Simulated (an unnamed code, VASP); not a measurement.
## One calculation of Cd, two programs

The input INCAR:

```
PREC = Accurate ; ENCUT = 400
EDIFF = 1E-8 ; ISMEAR = -1
SIGMA = 0.05 ; LREAL = False
LASPH = True ; NELM = 120
ALGO = Normal ; ISIF = 2
LWAVE = False ; LCHARG = False
GGA = PE ; LEFG = True
NBANDS = 19 ; GGA_COMPAT = False
```

File KPOINTS:

```
Automatic mesh
0
Gamma
  14 14 7
```

File POSCAR:

```
Cd
1.0
    2.9788725081      0.0000000000      0.0000000000
   -1.4894362540      2.5797792666      0.0000000000
    0.0000000000      0.0000000000      5.6738265000
Cd
2
Direct
    0.3333333333      0.6666666667      0.2500000000
    0.6666666667      0.3333333333      0.7500000000
```

Input for the unnamed code:

```yaml
crystal:
  lattice:
    - [2.9788725081, 0.0, 0.0]
    - [-1.489436254, 2.5797792666, 0.0]
    - [0.0, 0.0, 5.6738265]
  atoms:
    - { symbol: Cd, position: [0.3333333333, 0.6666666667, 0.25] }
    - { symbol: Cd, position: [0.6666666667, 0.3333333333, 0.75] }
kpoints:
  mp_grid: { grid: [14, 14, 7] }
scf:
  occupations: { method: fermi_dirac, width: 0.05 }
hamiltonian:
  xc: pbe
  pseudopotentials: { kind: all_electron, datasets: crystal }
output:
  forces: true
  stress: true
  eigenvalues: true
  efg: { contact_densities: true }
```

Change from the starting cell: zz strain of +1 %.

Alike in both runs: task electric field gradients; functional PBE; k mesh 14 × 14 × 7; occupations fermi-dirac, width 0.05 eV; no spin polarisation.

```csv
,VASP,unnamed code
version,VASP 6.6.1,unnamed code
potentials or method,"VASP PAW PBE potentials, release 64 (Cd), cutoff 400 eV","all-electron PAW with datasets made for the crystal, scalar-relativistic"
```

The unnamed code gave:

- pressure (GPa): 2.6
- traceless stress, the component that is largest in VASP (GPa): -1.05
- size of Vzz on the site where it differs most (V/Å²): 82.5

Which values does VASP return?

Pressure (GPa): 2.0; traceless stress, the component that is largest in VASP (GPa): -1.20; size of Vzz on the site where it differs most (V/Å²): 87.0.

The unnamed code ran all-electron here, and VASP with PAW potentials.

Cost of the runs:

|  | unnamed code | VASP |
| --- | --- | --- |
| wall time | 9.5 s | not given |
| run on | 1 thread | 1 core |
| processor | Intel Xeon Platinum 8488C (Sapphire Rapids) | Intel Xeon Platinum 8259CL (Skylake/Cascade Lake) |
| launch command | `dft run input.yaml --threads 1 --pin off --max-ram 3072MiB --backend cpu --events-out ev --progress --plain --runs-dir out` | `mpirun -np 1 vasp_std > vasp.out` |

Each time is that of a single run on a host shared with other jobs, which can slow it. A time includes anything else that the run computed. The unnamed code was a development build. These times show the scale of the cost.
